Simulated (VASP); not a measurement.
# ReC6 (Fm-3m) in VASP: a series of runs

ReC6 is run at these levels: PBE; tasks: single point.

Program: VASP 6.6.1. These are calculated values, not measurements. Logs are shortened: lines on timing, memory, paths and dates and some standing lists are left out, and cuts for length are marked.

**1. The cell of the first run**

Symmetry: Fm-3m, No. 225, cubic system. The conventional cell has a = 6.131 Å, b = 6.131 Å, c = 6.131 Å, α = 90.00°, β = 90.00°, γ = 90.00°. Re (site symmetry m-3m) has 12 C at 2.17 Å within 2.9 Å. C (site symmetry mmm) has 2 Re at 2.17 Å and 8 C at 2.17 Å within 2.9 Å.

The cell was generated, and may not be a known phase.

**2. Single point, PBE**

Contents of INCAR:

```
ALGO     = Normal         # electronic algorithm
EDIFF    = 1E-6           # SCF threshold, eV
ENCUT    = 600            # plane-wave cutoff, eV
GGA      = PE             # functional
GGA_COMPAT= F            
ISIF     = 2              # what is computed and relaxed
ISMEAR   = 0              # smearing method
LASPH    = T              # aspherical terms in the spheres
LCHARG   = F              # write CHGCAR
LREAL    = F              # projectors in reciprocal space
LWAVE    = F              # write WAVECAR
NBANDS   = 24             # bands
NELM     = 120            # most SCF steps
PREC     = Accurate       # precision mode
SIGMA    = 0.1            # smearing width, eV
```

Contents of KPOINTS:

```
k-points
0
Gamma
  6 6 6
```

Contents of POSCAR:

```
ReC6
1.0
    0.0000000000      3.0657012951      3.0657012951
    3.0657012951      0.0000000000      3.0657012951
    3.0657012951      3.0657012951      0.0000000000
Re C
1 6
Direct
    0.0000000000      0.0000000000      0.0000000000
    0.5000000000      0.5000000000      0.0000000000
    0.5000000000      0.0000000000      0.5000000000
    0.0000000000      0.0000000000      0.5000000000
    0.0000000000      0.5000000000      0.0000000000
    0.0000000000      0.5000000000      0.5000000000
    0.5000000000      0.0000000000      0.0000000000
```

Potentials or basis: VASP PAW PBE potentials, release 64 (Re, C).

The run is started by

```console
cat potpaw_PBE.64/Re/POTCAR potpaw_PBE.64/C/POTCAR > POTCAR
mpirun -np 1 vasp_std > vasp.out
```

OUTCAR:

```text
EDIFF = 1E-6
   ENCUT = 600
   GGA = PE
   ISIF = 2
   ISMEAR = 0
   LASPH = T
   LREAL = F
   NELM = 120
   PREC = Accurate

 ion  position               nearest neighbor table
   1  0.000  0.000  0.000-   4 2.17   5 2.17   7 2.17   3 2.17   4 2.17   6 2.17   2 2.17   5 2.17
                             6 2.17   2 2.17   3 2.17   7 2.17
   2  0.500  0.500  0.000-   1 2.17   1 2.17
   3  0.500  0.000  0.500-   1 2.17   1 2.17
   4  0.000  0.000  0.500-   1 2.17   1 2.17
   5  0.000  0.500  0.000-   1 2.17   1 2.17
   6  0.000  0.500  0.500-   1 2.17   1 2.17
   7  0.500  0.000  0.000-   1 2.17   1 2.17

  LATTYP: Found a face centered cubic cell.
 ALAT       =     6.1314025902

  Lattice vectors:

 A1 = (   0.0000000000,   3.0657012951,   3.0657012951)
 A2 = (   3.0657012951,   0.0000000000,   3.0657012951)
 A3 = (   3.0657012951,   3.0657012951,   0.0000000000)

Analysis of symmetry for initial positions (statically):
=====================================================================
 Subroutine PRICEL returns:
 Original cell was already a primitive cell.

 Routine SETGRP: Setting up the symmetry group for a
 face centered cubic supercell.

 Subroutine GETGRP returns: Found 48 space group operations
 (whereof 48 operations were pure point group operations)
 out of a pool of 48 trial point group operations.

The static configuration has the point symmetry O_h .

Analysis of symmetry for dynamics (positions and initial velocities):
=====================================================================
 Subroutine PRICEL returns:
 Original cell was already a primitive cell.

 Routine SETGRP: Setting up the symmetry group for a
 face centered cubic supercell.

 Subroutine GETGRP returns: Found 48 space group operations
 (whereof 48 operations were pure point group operations)
 out of a pool of 48 trial point group operations.

The dynamic configuration has the point symmetry O_h .

 Subroutine INISYM returns: Found 48 space group operations
 (whereof 48 operations are pure point group operations),
 and found     1 'primitive' translations

----------------------------------------------------------------------------------------

[... 93 lines left out ...]
   EDIFF  = 0.1E-05   stopping-criterion for ELM
   LREAL  =      F    real-space projection
   EDIFFG = 0.1E-04   stopping-criterion for IOM
   NSW    =      0    number of steps for IOM
   IBRION =     -1    ionic relax: 0-MD 1-quasi-New 2-CG
   NFREE  =      0    steps in history (QN), initial steepest desc. (CG)
   ISIF   =      2    stress and relaxation
   ISYM   =      2    0-nonsym 1-usesym 2-fastsym
   POTIM  = 0.5000    time-step for ionic-motion
   TEBEG  =    0.0;   TEEND  =   0.0 temperature during run
   PSTRESS=    0.0 pullay stress
   NELECT =      31.0000    total number of electrons
   NUPDOWN=      -1.0000    fix difference up-down
   EMIN   =  10.00;   EMAX   =-10.00  energy-range for DOS
   EFERMI =   0.00;   METHOD = LEGACY
   ISMEAR =     0;   SIGMA  =   0.10  broadening in eV -4-tet -1-fermi 0-gaus
   EFERMI_NEDOS =   21; number of points for ismear=-14 and -15
   IALGO  =     38    algorithm
   IMIX   =      4    mixing-type and parameters
     AMIX     =   0.40;   BMIX     =  1.00
     AMIX_MAG =   1.60;   BMIX_MAG =  1.00
  volume/ion in A,a.u.               =       8.23        55.55
  Fermi-wavevector in a.u.,A,eV,Ry     =   1.331442  2.516060 24.119559  1.772738
  Thomas-Fermi vector in A             =   2.460453
   LORBIT       =      0    0 simple, 1 ext, 2 COOP (PROOUT), +10 PAW based schemes
   GGA     = PE    functional components
   LHFCALC =     F    Hartree Fock is set to
   AEXX    =    0.0000 exact exchange contribution
   IVDW    =     0    specifies the selected vdW correction
   LEPSILON=     F    determine dielectric tensor
   LRPA    =     F    only Hartree local field effects (RPA)
 non-spin polarized calculation
 Gauss-broadening in eV      SIGMA  =   0.10
  energy-cutoff  :      600.00
  volume of cell :       57.63
 maximum number of plane-waves:      1948
 NGX is ok and might be reduce to    36

 number of electron      31.0000001 magnetization

 Free energy of the ion-electron system (eV)
  ---------------------------------------------------
  ext. energy  EPLUGINS =         0.00000000
  ---------------------------------------------------
  free energy    TOTEN  =       -45.70595730 eV

  energy without entropy =      -45.69782387  energy(sigma->0) =      -45.70189059

 E-fermi :   8.0958     XC(G=0): -12.7375

 val. band max:        7.9374728285   @ k =   0.3333   0.1667   0.0000
 cond. band min:       8.1561635476   @ k =  -0.3333   0.3333   0.1667
 fundamental gap:      0.2186907191
 Fermi energy:         8.0958028797

 k-point     1 :       0.0000    0.0000    0.0000
  band No.  band energies     occupation
      1      -9.9727      2.00000
      2      -3.2245      2.00000
      3      -3.2245      2.00000
      4      -3.2245      2.00000
      5      -1.1330      2.00000
      6       0.1852      2.00000
[... 421 lines left out ...]
     23      11.9612      0.00000
     24      11.9618      0.00000

------------------------ aborting loop because EDIFF is reached ----------------------------------------

  FORCE on cell =-STRESS in cart. coord.  units (eV):
  Direction    XX          YY          ZZ          XY          YZ          ZX
  --------------------------------------------------------------------------------------
  -------------------------------------------------------------------------------------
  Total        0.9439195      0.9439195      0.9439195      0.0000000      0.0000000      0.0000000
  in kB       26.2437585     26.2437585     26.2437585      0.0000000      0.0000000      0.0000000
  external PRESSURE =      26.2437585 kB  Pullay stress =       0.0000000 kB

 VOLUME and BASIS-vectors are now :
 -----------------------------------------------------------------------------
  energy-cutoff  :      600.00
  volume of cell :       57.63
      direct lattice vectors                 reciprocal lattice vectors
     0.000000000  3.065701295  3.065701295    -0.163094820  0.163094820  0.163094820
     3.065701295  0.000000000  3.065701295     0.163094820 -0.163094820  0.163094820
     3.065701295  3.065701295  0.000000000     0.163094820  0.163094820 -0.163094820

 POSITION                                       TOTAL-FORCE (eV/Angst)
 -----------------------------------------------------------------------------------
      0.00000      0.00000      0.00000        -0.000000     -0.000000     -0.000000
      1.53285      1.53285      3.06570        -0.000000     -0.000000      0.000000
      1.53285      3.06570      1.53285        -0.000000      0.000000     -0.000000
      1.53285      1.53285      0.00000        -0.000000      0.000000     -0.000000
      1.53285      0.00000      1.53285         0.000000     -0.000000     -0.000000
      3.06570      1.53285      1.53285        -0.000000     -0.000000      0.000000
      0.00000      1.53285      1.53285         0.000000     -0.000000      0.000000
 -----------------------------------------------------------------------------------
    total drift:                                0.000000      0.000000      0.000000

  FREE ENERGIE OF THE ION-ELECTRON SYSTEM (eV)
  ---------------------------------------------------
  free  energy   TOTEN  =       -45.7059573024 eV

  energy  without entropy=      -45.6978238727  energy(sigma->0) =      -45.70189059
```

OSZICAR:

```text
N       E                     dE             d eps       ncg     rms          rms(c)
DAV:   1     0.105768457901E+03    0.10577E+03   -0.16279E+04  1160   0.146E+03
DAV:   2    -0.384856093500E+02   -0.14425E+03   -0.13082E+03  1240   0.320E+02
DAV:   3    -0.488852719511E+02   -0.10400E+02   -0.97159E+01  1368   0.730E+01
DAV:   4    -0.491879650457E+02   -0.30269E+00   -0.29843E+00  1184   0.105E+01
DAV:   5    -0.491975553696E+02   -0.95903E-02   -0.94470E-02  1088   0.144E+00    0.603E+01
DAV:   6    -0.462730451832E+02    0.29245E+01   -0.20857E+01  1432   0.824E+01    0.117E+01
DAV:   7    -0.459725596404E+02    0.30049E+00   -0.67291E+00  1480   0.547E+01    0.180E+01
DAV:   8    -0.457032841042E+02    0.26928E+00   -0.69320E-01  1424   0.194E+01    0.325E-01
DAV:   9    -0.457055229516E+02   -0.22388E-02   -0.34544E-02  1256   0.154E+00    0.175E-01
DAV:  10    -0.457058041799E+02   -0.28123E-03   -0.84376E-04  1400   0.212E-01    0.882E-02
DAV:  11    -0.457059548001E+02   -0.15062E-03   -0.20380E-04  1160   0.166E-01    0.183E-02
DAV:  12    -0.457059574427E+02   -0.26426E-05   -0.11251E-05  1248   0.314E-02    0.229E-02
DAV:  13    -0.457059573024E+02    0.14029E-06   -0.22864E-06   824   0.110E-02
   1 F= -.45705957E+02 E0= -.45701891E+02  d E =-.813343E-02
```

It took 37 s on 1 thread of Intel Xeon 8481C, shared host; peak memory 0.21 GiB.

Results:

* Free energy: -45.7060 eV
* Pressure: 2.6 GPa
* Band gap on the k mesh: zero (an odd number of electrons rules out a gap without spin polarisation)

Caveat: spin-orbit coupling is left out, which moves the levels of the heavy elements; an odd number of electrons without spin polarisation forces a metal; a magnetic or distorted state may lie lower.

**3. Single point, PBE**

This run uses another cell than the first one, of 8.17 Å³/atom.

Contents of INCAR:

```
SYSTEM = ReC6
PREC     = Accurate       ! precision mode
ENCUT    = 600            ! plane-wave cutoff, eV
EDIFF    = 1E-6           ! SCF threshold, eV
ISMEAR   = 0              ! smearing method
SIGMA    = 0.1            ! smearing width, eV
LREAL    = .False.        ! projectors in reciprocal space
LASPH    = .True.         ! aspherical terms in the spheres
NELM     = 120            ! most SCF steps
ALGO     = Normal         ! electronic algorithm
ISIF     = 2              ! what is computed and relaxed
LWAVE    = .False.        ! write WAVECAR
LCHARG   = .False.        ! write CHGCAR
GGA      = PE             ! functional
NBANDS   = 24             ! bands
GGA_COMPAT= .False.
```

Contents of KPOINTS:

```
regular mesh
0
Gamma
  4 4 4
  0 0 0
```

Edit POSCAR of step 2 so:

```diff
@@ -2,5 +2,5 @@
 1.0
-    0.0000000000      3.0657012951      3.0657012951
-    3.0657012951      0.0000000000      3.0657012951
-    3.0657012951      3.0657012951      0.0000000000
+    0.0000000000      3.0581155440      3.0581155440
+    3.0581155440      0.0000000000      3.0581155440
+    3.0581155440      3.0581155440      0.0000000000
 Re C
```

Potentials or basis: VASP PAW PBE potentials, release 64 (Re, C).

The run is started by

```console
cat potpaw_PBE.64/Re/POTCAR potpaw_PBE.64/C/POTCAR > POTCAR
mpirun -np 1 vasp_std > vasp.out
```

It took 20 s on 1 thread of Intel Xeon 8481C, shared host; peak memory 0.2 GiB.

The run converged. Its results:

* Free energy: -45.7449 eV
* Pressure: 2.6 GPa
* Band gap on the k mesh: zero (an odd number of electrons rules out a gap without spin polarisation)

Levels at points of the mesh, in eV from the Fermi level:
```tsv
k point	band 14	band 15	band 16	band 17	band 18	band 19
(0.00, 0.00, 0.00)	1.68	1.68	1.68	1.75	1.75	1.75
(0.50, 0.00, 0.00)	-0.07	-0.07	-0.02	1.77	1.77	2.12
(0.50, 0.50, 0.00)	-0.76	-0.76	-0.51	0.48	1.47	1.47
```

Caveat: the k points lie up to 0.44 Å⁻¹ apart, too coarse for converged energies and pressures of a metal; spin-orbit coupling is left out, which moves the levels of the heavy elements; an odd number of electrons without spin polarisation forces a metal; a magnetic or distorted state may lie lower.

The gap in the log of VASP goes by the Fermi energy; the results here count the filled bands.